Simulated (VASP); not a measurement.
## LuSc: single point with PBE

Crystal: LuSc.

```
CELL_PARAMETERS angstrom
0.00000 3.08779 3.08779
3.08779 0.00000 3.08779
3.08779 3.08779 0.00000
ATOMIC_POSITIONS crystal
Lu 0.50000 0.50000 0.50000
Sc 0.00000 0.00000 0.00000
```

The cell was generated, and may not be a known phase.

- Program: VASP 6.6.1
- Task: single point
- Functional: PBE
- Potentials or basis: VASP PAW PBE potentials, release 64 (Lu, Sc_sv)
- Cutoff: 600 eV
- k mesh: 6 × 6 × 6
- Occupations: gaussian, width 0.2 eV
- Spin: no spin polarisation
- Dipole correction: no
- Further INCAR settings: ALGO = Normal; EDIFF = 1e-06; NBANDS = 25

```yaml
Pressure: -0.1 GPa
Band_gap_on_the_k_mesh: zero (bands 18 and 19 overlap by 1.31 eV)
```

Levels at points of the mesh, in eV from the Fermi level:
| k point | band 15 | band 16 | band 17 | band 18 | band 19 | band 20 | band 21 | band 22 |
| --- | --- | --- | --- | --- | --- | --- | --- | --- |
| (0.00, 0.00, 0.00) | -5.29 | -5.29 | -0.45 | -0.45 | -0.43 | -0.43 | -0.43 | 4.61 |
| (0.50, 0.00, 0.00) | -5.29 | -2.52 | -1.82 | 0.88 | 0.88 | 1.15 | 1.15 | 1.91 |
| (0.50, 0.50, 0.00) | -5.29 | -2.21 | -1.73 | -0.45 | 0.06 | 0.21 | 2.11 | 2.11 |

Run time: 53 s on 1 thread of Intel(R) Xeon(R) Processor (Emerald Rapids), with other jobs on the host, peak memory 0.22 GiB.

Caveat: spin-orbit coupling is left out, which moves the levels of the heavy elements.
